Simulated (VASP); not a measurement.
Input of a VASP 6.6.1 run:

File POSCAR:

```
In
1.0
   -1.6254700000      1.6254700000      2.4737000000
    1.6254700000     -1.6254700000      2.4737000000
    1.6254700000      1.6254700000     -2.4737000000
In
1
Direct
    0.0000000000      0.0000000000      0.0000000000
```

File INCAR.step1:

```
ALGO = Normal
EDIFF = 1E-5
ENCUT = 520
GGA = PE
ISIF = 2
ISMEAR = -1
LASPH = True
LCHARG = False
LREAL = False
LWAVE = True
NBANDS = 12
NELM = 80
PREC = Accurate
SIGMA = 0.05
```

The input INCAR.step2:

```
AEXX = 0.25
ALGO = Normal
EDIFF = 1E-6
ENCUT = 520
ISIF = 2
ISMEAR = -1
ISTART = 1
LASPH = True
LCHARG = False
LHFCALC = True
LMIXTAU = True
LREAL = False
LWAVE = False
METAGGA = R2SCAN
NBANDS = 12
NELM = 80
PREC = Accurate
PRECFOCK = Normal
SIGMA = 0.05
```

KPOINTS

```
k-points
0
Gamma
  6 6 6
```

Potentials or basis: VASP PAW PBE potentials, release 64 (In_d).

The run is started by

```sh
$ cat potpaw_PBE.64/In_d/POTCAR > POTCAR
$ cp INCAR.step1 INCAR
$ mpirun -np 1 vasp_std > vasp.out
$ cp INCAR.step2 INCAR
$ mpirun -np 1 vasp_std > vasp.out
```

Question: What does it give for the band gap on the k mesh?

Answer: Zero (an odd number of electrons rules out a gap without spin polarisation).

Question: What does it give for the pressure?

Answer: -0.6 GPa.

Stress tensor (GPa, compression positive):
```
-1.70  0.00  0.00
 0.00 -1.70  0.00
 0.00  0.00  1.54
```

Caveat: the k points lie up to 0.39 Å⁻¹ apart, too coarse for converged energies and pressures of a metal; the PAW data sets were made with another functional, which shifts forces and pressure a little; spin-orbit coupling is left out, which moves the levels of the heavy elements.

Timing: the r2SCAN0 single point behind this took 41 min of wall time on one MPI rank of Intel Xeon Platinum 8259CL (Skylake/Cascade Lake). The host was shared, so the time is rough.
